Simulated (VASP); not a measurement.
Wanted: the native input for a VASP 6.6.1 run.

* Task: single point
* Functional: PBE
* Potentials or basis: VASP PAW PBE potentials, release 64 (Fe, Y_sv, Ni)
* Cutoff: 520 eV
* k mesh: 1 × 1 × 1, shifted
* Occupations: fermi-dirac, width 0.0905 eV
* Spin: no spin polarisation
* Dipole correction: no
* Further INCAR settings: LREAL = Auto; ALGO = Normal; EDIFF = 1e-06; NBANDS = 104; ISYM = 0

The structure of Y5Fe14Ni lies in POSCAR:

```
Y5Fe14Ni
1.0
    6.9236040000     -0.0985920000      0.1848830000
   -0.0985920000      6.9182000000      0.2398490000
    0.1848830000      0.2398490000      7.1382230000
Fe Y Ni
14 5 1
Direct
    0.6670292904      0.2502476010      0.3322790542
    0.8358803147      0.4661546808      0.5742271159
    0.9876731596      0.7645592710      0.0509976008
    0.6421606872      0.9626046955      0.3941942739
    0.5318223573      0.5967548108      0.3868654765
    0.1746580155      0.5413798292      0.3928094277
   -0.0137874771      0.5759998384      0.8000141050
    0.8908935562      0.1097123890      0.1495679695
    0.1890284534      0.0742398179      0.9248351454
    0.2862573565      0.7240698970     -0.0070697651
    0.8885443921      0.6522729596      0.3379942361
    0.6593107277      0.7655367270      0.1357961829
    0.7733308764      0.4123565882      0.0325033208
    0.4162210338      0.4451173710      0.1181579576
    0.3429270214      0.3287219205      0.6342359996
    0.6114051956      0.1180453429      0.9307663148
    0.5566439102      0.6972672954      0.7066197204
    0.2841391878      0.9636220427      0.2738716220
    0.9410220716      0.0023689904      0.6279830171
    0.0898499762      0.3934504461      0.0655896532
```

These files were run (other wordings do the same):

INCAR

```
PREC = Accurate ; ENCUT = 520
EDIFF = 1E-6 ; ISMEAR = -1
SIGMA = 0.0905 ; LREAL = Auto
LASPH = T ; NELM = 100
ALGO = Normal ; ISIF = 2
LWAVE = F ; LCHARG = F
GGA = PE ; ISYM = 0
NBANDS = 104
```

KPOINTS

```
Automatic mesh
0
Gamma
  1 1 1
  0.25 0.25 0.25
```

Potentials or basis: VASP PAW PBE potentials, release 64 (Fe, Y_sv, Ni).

Command:

```sh
$ cat potpaw_PBE.64/Fe/POTCAR potpaw_PBE.64/Y_sv/POTCAR potpaw_PBE.64/Ni/POTCAR > POTCAR
$ mpirun -np 1 vasp_std > vasp.out
```

It gave:

```yaml
Pressure: -5.5 GPa
Largest_force: 2.457 eV/Å
Band_gap_on_the_k_mesh: zero (an odd number of electrons rules out a gap without spin polarisation)
```

Caveat: the k points lie up to 0.91 Å⁻¹ apart, too coarse for converged energies and pressures of a metal; the atoms stand as in a frame of molecular dynamics; the run has no spin polarisation.

It took 8.3 min on 1 thread of Intel(R) Xeon(R) Platinum 8259CL CPU @ 2.50GHz (Skylake/Cascade Lake), with other jobs on the host, peak memory 0.42 GiB.
